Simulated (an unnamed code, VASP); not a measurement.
# Two plane-wave programs on Ti

Contents of INCAR:

```
SYSTEM = Ti
PREC = Accurate
ENCUT = 600
EDIFF = 1E-7
ISMEAR = -1
SIGMA = 0.05
LREAL = .FALSE.
LASPH = .TRUE.
NELM = 150
ALGO = Normal
ISIF = 3
LWAVE = .FALSE.
LCHARG = .FALSE.
ISPIN = 2
MAGMOM = 1 1
LORBIT = 11
LMAXMIX = 4
GGA = PE
IBRION = 2
NSW = 80
EDIFFG = -0.01
```

Contents of KPOINTS:

```
Automatic mesh
0
G
  10 10 10
  0 0 0
```

POSCAR

```
Ti
1.0
    0.0000000000      2.8780170575      2.8780170575
    2.8780170575      0.0000000000      2.8780170575
    2.8780170575      2.8780170575      0.0000000000
Ti
2
Direct
    0.1250000000      0.1250000000      0.1250000000
    0.8750000000      0.8750000000      0.8750000000
```

Input for the unnamed code:

```yaml
crystal:
  lattice:
    - [0.0, 2.8780170575, 2.8780170575]
    - [2.8780170575, 0.0, 2.8780170575]
    - [2.8780170575, 2.8780170575, 0.0]
  atoms:
    - { symbol: Ti, position: [0.125, 0.125, 0.125], spin: 1.0 }
    - { symbol: Ti, position: [0.875, 0.875, 0.875], spin: 1.0 }
hamiltonian:
  xc: pbe
  pseudopotentials:
    kind: paw
    paw:
      Ti: "pseudopotentials/Ti.paw"
basis:
  ecutwfc: 420
  fft_grid_basis: typed
kpoints:
  mp_grid: { grid: [10, 10, 10], shift: [0, 0, 0] }
magnetization:
  spin_polarized: true
scf:
  occupations: { method: fermi_dirac, width: 0.05 }
relax:
  max_steps: 60
  f_tol: 0.01
  cell: {}
```

Alike in both runs: task relaxation of cell and atoms; functional PBE; k mesh 10 × 10 × 10; occupations fermi-dirac, width 0.05 eV; collinear spin.

|  | VASP | unnamed code |
| --- | --- | --- |
| version | VASP 6.6.1 | unnamed code |
| potentials or method | VASP PAW PBE potentials, release 64 (Ti_sv), cutoff 600 eV | plane waves (420 eV) with PAW, scalar-relativistic |
| valence electrons in the cell | 24 | 24 |

|  | VASP | unnamed code | unnamed code less VASP |
| --- | --- | --- | --- |
| net moment per atom (μB) | 2.29 | 2.28 | -0.003 |
| size of the moment on the site where the two differ most (μB) | 1.76 | 1.65 | -0.112 |
| relaxed volume (Å³/atom) | 27.43 | 27.42 | -0.009 |
| relaxed cell length with the largest relative difference (Å) | 4.265 | 4.265 | -0.0005 |

Site moments also hang on the region over which each program counts them.

Noted on VASP's run: the volume moved by over 15 %.

Run times:

- unnamed code: 18 s of wall time on 2 threads of an Arm Neoverse V1, started by `dft run input.yaml --threads 2 --pin off --max-ram 6144MiB --backend cpu --events-out ev --progress --plain --runs-dir out`.

Each run was timed once on a shared host, so it is rough. The unnamed code's time covers its whole relaxation, of 7 steps. The unnamed code was a development build.
